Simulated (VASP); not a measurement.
# SiPdRu5: single point with PBE

SiPdRu5:

```
Si Ru Pd
1.0
     0.00000    4.12077    4.12077
     4.12077    0.00000    4.12077
     4.12077    4.12077    0.00000
Si Ru Pd
1 5 1
Direct
  0.00000 0.00000 0.00000
  0.50000 0.50000 0.50000
  0.14695 0.14695 0.14695
  0.14695 0.14695 0.55916
  0.14695 0.55916 0.14695
  0.55916 0.14695 0.14695
  0.75000 0.75000 0.75000
```

The cell was generated, and may not be a known phase.

```
Program                : VASP 6.6.1
Task                   : single point
Functional             : PBE
Potentials or basis    : VASP PAW PBE potentials, release 64 (Si, Ru_pv, Pd)
Cutoff                 : 500 eV
k mesh                 : 4 × 4 × 4
Occupations            : gaussian, width 0.2 eV
Spin                   : no spin polarisation
Dipole correction      : no
Further INCAR settings : ALGO = Normal; EDIFF = 1e-06; NBANDS = 51
```

- Pressure: 1.0 GPa
- Largest force: 0.014 eV/Å
- Band gap on the k mesh: zero (bands 42 and 43 overlap by 0.01 eV)

Forces on the atoms (eV/Å):
```
Si   0.000  0.000  0.000
Ru   0.000  0.000  0.000
Ru   0.008  0.008  0.008
Ru  -0.008 -0.008  0.008
Ru  -0.008  0.008 -0.008
Ru   0.008 -0.008 -0.008
Pd   0.000  0.000  0.000
```

Levels at points of the mesh, in eV from the Fermi level:
```tsv
k point	band 38	band 39	band 40	band 41	band 42	band 43	band 44	band 45	band 46	band 47
(0.00, 0.00, 0.00)	-0.38	-0.38	-0.05	-0.05	-0.05	0.19	0.19	1.49	1.49	1.49
(0.50, 0.00, 0.00)	-0.87	-0.18	-0.18	-0.16	-0.09	0.03	0.03	0.36	0.36	1.11
(0.50, 0.50, 0.00)	-0.84	-0.30	-0.24	-0.24	0.01	0.02	0.02	0.15	0.21	0.61
```

Wall time 90 s on 1 thread of Intel(R) Xeon(R) Processor (Emerald Rapids), on a shared host, peak memory 0.33 GiB.
